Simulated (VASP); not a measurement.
## AcAgGe: single point with PBEsol

Crystal: AcAgGe.

```
Ac Ag Ge
1.0
     4.51195    0.00000    0.00000
    -2.25597    3.90746    0.00000
     0.00000    0.00000    4.40727
Ac Ag Ge
1 1 1
Direct
  0.00000 0.00000 0.00000
  0.66667 0.33333 0.50000
  0.33333 0.66667 0.50000
```

| Item | Value |
| --- | --- |
| Program | VASP 6.6.1 |
| Task | single point |
| Functional | PBEsol |
| Potentials or basis | VASP PAW PBE potentials, release 64 (Ac, Ag, Ge_d) |
| Cutoff | 500 eV |
| k mesh | 8 × 8 × 8 |
| Occupations | gaussian, width 0.05 eV |
| Spin | no spin polarisation |
| Dipole correction | no |
| Further INCAR settings | ALGO = Normal; EDIFF = 1e-06; NBANDS = 25 |

```json
{
  "Pressure": "-1.5 GPa",
  "Band gap on the k mesh": "zero (bands 18 and 19 overlap by 1.12 eV)"
}
```

Levels at points of the mesh, in eV from the Fermi level:
| k point | band 15 | band 16 | band 17 | band 18 | band 19 | band 20 | band 21 | band 22 |
| --- | --- | --- | --- | --- | --- | --- | --- | --- |
| (0.00, 0.00, 0.00) | -5.02 | -0.31 | -0.31 | 0.11 | 0.13 | 0.58 | 3.75 | 3.75 |
| (0.50, 0.00, 0.00) | -4.97 | -4.00 | -0.53 | -0.46 | -0.02 | 2.81 | 3.51 | 3.63 |
| (0.00, 0.00, 0.50) | -4.57 | -3.79 | 0.95 | 0.95 | 1.80 | 1.80 | 2.11 | 2.11 |
| (0.50, 0.00, 0.50) | -4.50 | -3.24 | -1.79 | -1.49 | 0.18 | 2.86 | 4.43 | 4.87 |

Run time: 2.6 min on 1 thread of Intel Xeon 8259CL (shared host), peak memory 0.28 GiB.

Caveat: the PAW data sets were made with another functional, which shifts forces and pressure a little; spin-orbit coupling is left out, which moves the levels of the heavy elements.
